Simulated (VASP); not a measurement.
Crystal: MgSe.

```
CELL_PARAMETERS angstrom
0.00000 2.97354 2.97354
2.97354 0.00000 2.97354
2.97354 2.97354 0.00000
ATOMIC_POSITIONS crystal
Mg 0.00000 0.00000 0.00000
Se 0.25000 0.25000 0.25000
```

Base run:

| Item | Value |
| --- | --- |
| Program | VASP 6.6.1 |
| Functional | r2SCAN |
| Potentials or basis | VASP PAW PBE potentials, release 64 (Mg, Se) |
| Cutoff | 660 eV |
| k mesh | 8 × 8 × 8 |
| Occupations | gaussian, width 0.01 eV |
| Spin | no spin polarisation |

Its results: band gap on the k mesh 3.32 eV, direct; pressure -0.2 GPa.

Problem. The run is repeated on the same cell with these changes: functional from r2SCAN to PBE; cutoff from 660 eV to 600 eV. What comes out?

Solution. Band gap on the k mesh 2.64 eV, direct; pressure 1.1 GPa.

r2SCAN gives the wider gap, since meta-GGAs in the generalised Kohn-Sham scheme recover part of the derivative discontinuity.

Caveats: the PAW data sets were made with another functional, which shifts forces and pressure a little (some runs).

Wall-clock times with 2 atoms in the input: PBE single point, 15 s; r2SCAN single point, 74 s. They ran on one MPI rank of AMD EPYC 9R45 (Zen 5). Launch command: `mpirun -np 1 vasp_std > vasp.out`. This isn't a like-for-like benchmark. The hosts were shared with other jobs, which can slow a run.
